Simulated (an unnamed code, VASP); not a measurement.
One calculation of LiC2, two programs

```
CELL_PARAMETERS angstrom
3.94309 -4.03163 0.00000
3.94309 4.03163 0.00000
0.00000 0.00000 2.62632
ATOMIC_POSITIONS crystal
Li 0.00000 0.50000 0.00000
Li 0.50000 0.00000 0.00000
C 0.00247 0.18220 0.50000
C 0.99753 0.81780 0.50000
C 0.18220 0.00247 0.50000
C 0.81780 0.99753 0.50000
```

Alike in both runs: functional PBE; k mesh 8 × 8 × 14; occupations gaussian, width 0.1 eV; no spin polarisation.

The unnamed code relaxed the structure, and its values are those at the end. VASP's run is a single point on that final structure, the one shown.

|  | VASP | unnamed code |
| --- | --- | --- |
| version | VASP 6.6.1 | unnamed code |
| potentials or method | VASP PAW PBE potentials, release 64 (Li_sv, C) | scalar-relativistic, plane waves, PAW |
| plane-wave cutoff (eV) | 520 | 420 |
| valence electrons in the cell | 22 | 22 |

|  | VASP | unnamed code | unnamed code less VASP |
| --- | --- | --- | --- |
| gap on the k mesh at the Fermi level (eV) | none | none | - |
| rms of the force components (eV/Å) | 0.050 | 0.000 | -0.0502 |

A gap of «none» marks a metal or a gap that the smearing closes. With one functional, cell and mesh, what is left measures potentials, basis and numerics. The unnamed code's warnings: xc potential rough in thin density.

Noted on VASP's run: the cutoff is under 1.25 times that of the potentials, so the pressure is a little rough.

Cost of the runs:

- unnamed code: 126 s of wall time on 1 thread of an Arm Neoverse V1, started by `dft run input.yaml --threads 1 --pin off --max-ram 2560MiB --backend cpu --events-out ev --progress --plain --runs-dir out`.

Each time is that of a single run on a shared host, so it is rough. The unnamed code's time covers its whole relaxation, of 8 steps. The unnamed code was a development build.
